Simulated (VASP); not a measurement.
# InO in VASP: a series of runs

The runs below take InO through single point, with PBEsol, PBE.

Everything below comes from runs of VASP 6.6.1. Logs are shortened: lines on timing, memory, paths and dates and some standing lists are left out, and cuts for length are marked.

### Step 1. The cell of the first run

The cell holds a slab with vacuum, 4 atoms: a = 3.454 Å, b = 3.454 Å, c = 15.877 Å, α = 90.00°, β = 90.00°, γ = 120.00°.

### Step 2. Single point, PBEsol

Input file INCAR:

```
PREC = Accurate
ENCUT = 600
EDIFF = 1E-6
ISMEAR = -1
SIGMA = 0.03
LREAL = False
LASPH = True
NELM = 120
ALGO = Normal
ISIF = 2
LWAVE = False
LCHARG = False
GGA = PS
NBANDS = 27
GGA_COMPAT = False
```

Input file KPOINTS:

```
regular mesh
0
Gamma
  5 5 2
```

Input file POSCAR:

```
InO
1.0
    3.4536138013      0.0000000000      0.0000000000
   -1.7268069007      2.9909172868      0.0000000000
    0.0000000000      0.0000000000     15.8771000000
In O
2 2
Direct
    0.6666666667      0.3333333333      0.4099790000
    0.6666666667      0.3333333333      0.5900210000
    0.0000000000      0.0000000000      0.3601330000
    0.0000000000      0.0000000000      0.6398670000
```

Potentials or basis: VASP PAW PBE potentials, release 64 (In_d, O).

Launch:

```bash
$ cat potpaw_PBE.64/In_d/POTCAR potpaw_PBE.64/O/POTCAR > POTCAR
$ mpirun -np 1 vasp_std > vasp.out
```

OUTCAR:

```text
PREC = Accurate
   ENCUT = 600
   EDIFF = 1E-6
   ISMEAR = -1
   LREAL = False
   LASPH = True
   NELM = 120
   ISIF = 2
   GGA = PS

 ion  position               nearest neighbor table
   1  0.667  0.333  0.410-   3 2.15   3 2.15   3 2.15   2 2.86
   2  0.667  0.333  0.590-   4 2.15   4 2.15   4 2.15   1 2.86
   3  0.000  0.000  0.360-   1 2.15   1 2.15   1 2.15
   4  0.000  0.000  0.640-   2 2.15   2 2.15   2 2.15

  LATTYP: Found a hexagonal cell.
 ALAT       =     3.4536138013
 C/A-ratio  =     4.5972424577

  Lattice vectors:

 A1 = (   3.4536138013,   0.0000000000,   0.0000000000)
 A2 = (  -1.7268069007,   2.9909172868,   0.0000000000)
 A3 = (   0.0000000000,   0.0000000000,  15.8771000000)

Analysis of symmetry for initial positions (statically):
=====================================================================
 Subroutine PRICEL returns:
 Original cell was already a primitive cell.

 Routine SETGRP: Setting up the symmetry group for a
 hexagonal supercell.

 Subroutine GETGRP returns: Found 12 space group operations
 (whereof 12 operations were pure point group operations)
 out of a pool of 24 trial point group operations.

The static configuration has the point symmetry D_3h.

Analysis of symmetry for dynamics (positions and initial velocities):
=====================================================================
 Subroutine PRICEL returns:
 Original cell was already a primitive cell.

 Routine SETGRP: Setting up the symmetry group for a
 hexagonal supercell.

 Subroutine GETGRP returns: Found 12 space group operations
 (whereof 12 operations were pure point group operations)
 out of a pool of 24 trial point group operations.

The dynamic configuration has the point symmetry D_3h.

 Subroutine INISYM returns: Found 12 space group operations
 (whereof 12 operations are pure point group operations),
 and found     1 'primitive' translations

----------------------------------------------------------------------------------------

                                     Primitive cell

  volume of cell :     164.0021

  direct lattice vectors                    reciprocal lattice vectors
     3.453613801  0.000000000  0.000000000     0.289551773  0.167172794  0.000000000
    -1.726806901  2.990917287  0.000000000     0.000000000  0.334345588  0.000000000
     0.000000000  0.000000000 15.877100000     0.000000000  0.000000000  0.062983794

  length of vectors
     3.453613801  3.453613801 15.877100000     0.334345588  0.334345588  0.062983794

  position of ions in fractional coordinates (direct lattice)
     0.666666667  0.333333333  0.409979000
     0.666666667  0.333333333  0.590021000
     0.000000000  0.000000000  0.360133000
     0.000000000  0.000000000  0.639867000

  ion indices of the primitive-cell ions
   primitive index   ion index
                 1           1
                 2           2
                 3           3
                 4           4

----------------------------------------------------------------------------------------

 KPOINTS: regular mesh

Automatic generation of k-mesh.
 Grid dimensions read from file:
 generate k-points for:    5    5    2

 Generating k-lattice:

  Cartesian coordinates                     Fractional coordinates (reciprocal lattice)
     0.057910355  0.033434559  0.000000000     0.200000000  0.000000000  0.000000000
     0.000000000  0.066869118  0.000000000     0.000000000  0.200000000  0.000000000
     0.000000000  0.000000000  0.031491897     0.000000000  0.000000000  0.500000000

  Length of vectors
     0.066869118  0.066869118  0.031491897

  Shift w.r.t. Gamma in fractional coordinates (k-lattice)
     0.000000000  0.000000000  0.000000000

 Subroutine IBZKPT returns following result:
 ===========================================

 Found     10 irreducible k-points:

 Following reciprocal coordinates:
            Coordinates               Weight
  0.000000  0.000000  0.000000      1.000000
  0.200000  0.000000  0.000000      6.000000
  0.400000  0.000000  0.000000      6.000000
  0.200000  0.200000  0.000000      6.000000
  0.400000  0.200000  0.000000      6.000000
  0.000000  0.000000  0.500000      1.000000
  0.200000  0.000000  0.500000      6.000000
  0.400000  0.000000  0.500000      6.000000
  0.200000  0.200000  0.500000      6.000000
  0.400000  0.200000  0.500000      6.000000
   k-points           NKPTS =     10   k-points in BZ     NKDIM =     10   number of bands    NBANDS=     27
   number of dos      NEDOS =    301   number of ions     NIONS =      4
   total plane-waves  NPLWV = 100352
   dimension x,y,z NGX =    28 NGY =   28 NGZ =  128
   dimension x,y,z NGXF=    56 NGYF=   56 NGZF=  256
   ions per type =               2   2
   NGX,Y,Z   is equivalent  to a cutoff of  13.48, 13.48, 13.40 a.u.
   NGXF,Y,Z  is equivalent  to a cutoff of  26.96, 26.96, 26.81 a.u.
 SYSTEM =  unknown system
   PREC   = accura    normal or accurate (medium, high low for compatibility)
   ISTART =      0    job   : 0-new  1-cont  2-samecut
   ICHARG =      2    charge: 1-file 2-atom 10-const
   ISPIN  =      1    spin polarized calculation?
   LNONCOLLINEAR =      F non collinear calculations
   LSORBIT =      F    spin-orbit coupling
   LASPH  =      T    aspherical Exc in radial PAW
   ENCUT  =  600.0 eV  44.10 Ry    6.64 a.u.   6.90  6.90 31.71*2*pi/ulx,y,z
   NELM   =    120;   NELMIN=  2; NELMDL= -5     # of ELM steps
   EDIFF  = 0.1E-05   stopping-criterion for ELM
   LREAL  =      F    real-space projection
   EDIFFG = 0.1E-04   stopping-criterion for IOM
   NSW    =      0    number of steps for IOM
   IBRION =     -1    ionic relax: 0-MD 1-quasi-New 2-CG
   NFREE  =      0    steps in history (QN), initial steepest desc. (CG)
   ISIF   =      2    stress and relaxation
   ISYM   =      2    0-nonsym 1-usesym 2-fastsym
   POTIM  = 0.5000    time-step for ionic-motion
   TEBEG  =    0.0;   TEEND  =   0.0 temperature during run
   PSTRESS=    0.0 pullay stress
   NELECT =      38.0000    total number of electrons
   NUPDOWN=      -1.0000    fix difference up-down
   EMIN   =  10.00;   EMAX   =-10.00  energy-range for DOS
   EFERMI =   0.00;   METHOD = LEGACY
   ISMEAR =    -1;   SIGMA  =   0.03  broadening in eV -4-tet -1-fermi 0-gaus
   EFERMI_NEDOS =   21; number of points for ismear=-14 and -15
   IALGO  =     38    algorithm
   IMIX   =      4    mixing-type and parameters
     AMIX     =   0.40;   BMIX     =  1.00
     AMIX_MAG =   1.60;   BMIX_MAG =  1.00
  volume/ion in A,a.u.               =      41.00       276.69
  Fermi-wavevector in a.u.,A,eV,Ry     =   1.005510  1.900138 13.756166  1.011050
  Thomas-Fermi vector in A             =   2.138194
   LORBIT       =      0    0 simple, 1 ext, 2 COOP (PROOUT), +10 PAW based schemes
   GGA     = PS    functional components
   LHFCALC =     F    Hartree Fock is set to
   AEXX    =    0.0000 exact exchange contribution
   IVDW    =     0    specifies the selected vdW correction
   LEPSILON=     F    determine dielectric tensor
   LRPA    =     F    only Hartree local field effects (RPA)
 non-spin polarized calculation
  energy-cutoff  :      600.00
  volume of cell :      164.00
 maximum number of plane-waves:      5498
 NGX is ok and might be reduce to    28

 number of electron      38.0000000 magnetization

 Free energy of the ion-electron system (eV)
  ---------------------------------------------------
  ext. energy  EPLUGINS =         0.00000000
  ---------------------------------------------------
  free energy    TOTEN  =       -20.78044384 eV

  energy without entropy =      -20.78033447  energy(sigma->0) =      -20.78038916

 E-fermi :  -1.5840     XC(G=0):  -4.9285

 val. band max:       -1.8150162008   @ k =   0.4000   0.2000   0.0000
 cond. band min:      -1.4087245959   @ k =   0.0000   0.0000   0.5000
 fundamental gap:      0.4062916049
 Fermi energy:        -1.5839821332

 k-point     1 :       0.0000    0.0000    0.0000
  band No.  band energies     occupation
      1     -19.3206      2.00000
      2     -19.3000      2.00000
      3     -15.1941      2.00000
      4     -15.1941      2.00000
      5     -15.1499      2.00000
      6     -15.1499      2.00000
[... 19 lines left out ...]
     26       7.5766      0.00000
     27       7.5766      0.00000

 k-point     2 :       0.2000    0.0000    0.0000
  band No.  band energies     occupation
      1     -19.2696      2.00000
      2     -19.2544      2.00000
      3     -15.2343      2.00000
      4     -15.1147      2.00000
      5     -15.0537      2.00000
      6     -15.0409      2.00000
[... 19 lines left out ...]
     26       7.0765      0.00000
     27       7.1305      0.00000

 k-point     3 :       0.4000    0.0000    0.0000
  band No.  band energies     occupation
      1     -19.2107      2.00000
      2     -19.2006      2.00000
      3     -15.2009      2.00000
      4     -15.0644      2.00000
      5     -15.0454      2.00000
      6     -14.9661      2.00000
[... 19 lines left out ...]
     26       6.9452      0.00000
     27       7.6338      0.00000

 k-point     4 :       0.2000    0.2000    0.0000
  band No.  band energies     occupation
      1     -19.2185      2.00000
      2     -19.2082      2.00000
      3     -15.1990      2.00000
      4     -15.1012      2.00000
      5     -15.0203      2.00000
      6     -14.9843      2.00000
[... 19 lines left out ...]
     26       6.5565      0.00000
     27       7.9855      0.00000
[... 96 lines left out ...]
      4     -15.0644      2.00000
      5     -15.0454      2.00000
      6     -14.9661      2.00000
[... 19 lines left out ...]
     26       7.1078      0.00000
     27       7.7446      0.00000

 k-point     9 :       0.2000    0.2000    0.5000
  band No.  band energies     occupation
      1     -19.2185      2.00000
      2     -19.2081      2.00000
      3     -15.1990      2.00000
      4     -15.1012      2.00000
      5     -15.0203      2.00000
      6     -14.9843      2.00000
[... 19 lines left out ...]
     26       7.0268      0.00000
     27       7.1443      0.00000

 k-point    10 :       0.4000    0.2000    0.5000
  band No.  band energies     occupation
      1     -19.1952      2.00000
      2     -19.1867      2.00000
      3     -15.1620      2.00000
      4     -15.1281      2.00000
      5     -15.0237      2.00000
      6     -14.9421      2.00000
[... 19 lines left out ...]
     26       7.7721      0.00000
     27       7.8856      0.00000

------------------------ aborting loop because EDIFF is reached ----------------------------------------

  FORCE on cell =-STRESS in cart. coord.  units (eV):
  Direction    XX          YY          ZZ          XY          YZ          ZX
  --------------------------------------------------------------------------------------
  -------------------------------------------------------------------------------------
  Total       -2.0591899     -2.0591899     -1.0719252      0.0000000      0.0000000      0.0000000
  in kB      -20.1167410    -20.1167410    -10.4719053      0.0000000      0.0000000      0.0000000
  external PRESSURE =     -16.9017957 kB  Pullay stress =       0.0000000 kB

 VOLUME and BASIS-vectors are now :
 -----------------------------------------------------------------------------
  energy-cutoff  :      600.00
  volume of cell :      164.00
      direct lattice vectors                 reciprocal lattice vectors
     3.453613801  0.000000000  0.000000000     0.289551773  0.167172794  0.000000000
    -1.726806901  2.990917287  0.000000000     0.000000000  0.334345588  0.000000000
     0.000000000  0.000000000 15.877100000     0.000000000  0.000000000  0.062983794

 POSITION                                       TOTAL-FORCE (eV/Angst)
 -----------------------------------------------------------------------------------
      1.72681      0.99697      6.50928         0.000000     -0.000000     -0.033753
      1.72681      0.99697      9.36782         0.000000     -0.000000      0.033753
      0.00000      0.00000      5.71787        -0.000000      0.000000      0.246619
      0.00000      0.00000     10.15923         0.000000      0.000000     -0.246619
 -----------------------------------------------------------------------------------
    total drift:                                0.000000     -0.000000      0.000000

  FREE ENERGIE OF THE ION-ELECTRON SYSTEM (eV)
  ---------------------------------------------------
  free  energy   TOTEN  =       -20.7804438411 eV

  energy  without entropy=      -20.7803344710  energy(sigma->0) =      -20.78038916
```

It took 1.7 min on 1 thread of Intel Xeon 8481C, shared host; peak memory 0.32 GiB.

Results:

```
Free energy            : -20.7804 eV
Largest force          : 0.247 eV/Å
Band gap on the k mesh : 0.41 eV (least direct gap 1.04 eV)
```

Forces on the atoms (eV/Å):
```
In   0.000  0.000 -0.034
In   0.000  0.000  0.034
O    0.000  0.000  0.247
O    0.000  0.000 -0.247
```

Caveat: the k points lie up to 0.42 Å⁻¹ apart; there is no dipole correction, which matters where the two faces differ; the PAW data sets were made with another functional, which shifts forces and pressure a little; spin-orbit coupling is left out, which moves the levels of the heavy elements.

(Part 1 of 2 ends here.)
